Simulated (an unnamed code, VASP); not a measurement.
# Zr: VASP beside the unnamed code

The input INCAR:

```
PREC = Accurate
ENCUT = 500
EDIFF = 1E-6
ISMEAR = 0
SIGMA = 0.1
LREAL = F
LASPH = T
NELM = 120
ALGO = Normal
ISIF = 2
LWAVE = F
LCHARG = T
GGA = PE
LELF = T
LVHAR = T
NBANDS = 12
GGA_COMPAT = F
```

KPOINTS

```
Automatic mesh
0
Gamma
  16 16 16
```

The input POSCAR:

```
Zr
1.0
   -1.7424870000      1.7424870000      1.7424870000
    1.7424870000     -1.7424870000      1.7424870000
    1.7424870000      1.7424870000     -1.7424870000
Zr
1
Direct
    0.0000000000      0.0000000000      0.0000000000
```

Input for the unnamed code:

```yaml
crystal:
  lattice:
    - [-1.742487, 1.742487, 1.742487]
    - [1.742487, -1.742487, 1.742487]
    - [1.742487, 1.742487, -1.742487]
  atoms:
    - { symbol: Zr, position: [0.0, 0.0, 0.0] }
basis:
  ecutwfc: 420
kpoints:
  mp_grid: { grid: [16, 16, 16] }
hamiltonian:
  xc: pbe
scf:
  occupations: { method: gaussian, width: 0.1 }
output:
  forces: true
  stress: true
  eigenvalues: true
  write_density: true
  write_potential: true
  elf: true
  volumetric_format: npy
```

Alike in both runs: task single point; functional PBE; k mesh 16 × 16 × 16; occupations gaussian, width 0.1 eV; no spin polarisation.

|  | VASP | unnamed code |
| --- | --- | --- |
| version | VASP 6.6.1 | unnamed code |
| potentials or method | VASP PAW PBE potentials, release 64 (Zr_sv) | scalar-relativistic, plane waves, PAW |
| plane-wave cutoff (eV) | 500 | 420 |
| valence electrons in the cell | 12 | 12 |

VASP gave:

```
gap on the k mesh at the Fermi level (eV) : none
pressure (GPa)                            : 7.6
```

Which values does the unnamed code return?

gap on the k mesh at the Fermi level (eV): none; pressure (GPa): 7.5.

A gap of «none» marks a metal or a gap that the smearing closes.

Cost of the runs:

|  | VASP | unnamed code |
| --- | --- | --- |
| wall time | not given | 1.4 s |
| run on | 1 core | 1 thread |
| processor | Intel Xeon 8259CL | not recorded |
| launch command | `mpirun -np 1 vasp_std > vasp.out` | `dft run input.yaml --threads 1 --pin off --max-ram 1331MiB --backend cpu --events-out ev --progress --plain --runs-dir out` |

Each run was timed once on a shared host, so it is rough. A run may also have computed things that aren't shown. The unnamed code was a development build.
